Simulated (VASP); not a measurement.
Set up this calculation in VASP 6.6.1, as the native input.

```yaml
Task: single point
Functional: PBEsol
Potentials_or_basis: VASP PAW PBE potentials, release 64 (Au)
Cutoff: 520 eV
k_mesh: 10 × 10 × 10
Occupations: gaussian, width 0.15 eV
Spin: no spin polarisation
Dipole_correction: no
Further_INCAR_settings: ALGO = Fast; EDIFF = 1e-07; NBANDS = 54
```

The structure of Au lies in POSCAR:

```
Au
1.0
   -3.3145380000      3.3145380000     -3.3145380000
    3.3145380000     -3.3145380000     -3.3145380000
   -3.3145380000     -3.3145380000      3.3145380000
Au
8
Direct
    0.5000000000      0.5000000000      0.4764847208
    0.5000000000      0.5000000000      0.0000000000
    0.0000000000      0.5000000000      0.5000000000
    0.0000000000      0.5000000000      0.0000000000
    0.5000000000      0.0000000000      0.5000000000
    0.5000000000      0.0000000000      0.0000000000
    0.0000000000      0.0000000000      0.5000000000
    0.0000000000      0.0000000000      0.0000000000
```

This cell differs from its parent crystal: atom 1 (Au) moved +0.135 Å towards its neighbour atom 2 (Au) at 2.870 Å.

These files were run (other wordings do the same):

INCAR

```
PREC = Accurate ; ENCUT = 520
EDIFF = 1E-7 ; ISMEAR = 0
SIGMA = 0.15 ; LREAL = F
LASPH = T ; NELM = 100
ALGO = Fast ; ISIF = 2
LWAVE = F ; LCHARG = F
GGA = PS ; NBANDS = 54
```

KPOINTS

```
regular mesh
0
Gamma
  10 10 10
```

Potentials or basis: VASP PAW PBE potentials, release 64 (Au).

The run is started by

```sh
$ cat potpaw_PBE.64/Au/POTCAR > POTCAR
$ mpirun -np 1 vasp_std > vasp.out
```

It gave:

```
Pressure               : -9.3 GPa
Largest force          : 0.724 eV/Å
Band gap on the k mesh : zero (bands 44 and 45 overlap by 2.20 eV)
```

Caveat: the cell differs from its parent crystal (atom 1 (Au) moved +0.135 Å towards its neighbour atom 2 (Au) at 2.870 Å); the cell stands under tension; the PAW data sets were made with another functional, which shifts forces and pressure a little; spin-orbit coupling is left out, which moves the levels of the heavy elements.

Run time: 14 min on 1 thread of Intel(R) Xeon(R) 6975P-C (Granite Rapids), on a shared host, peak memory 0.75 GiB.
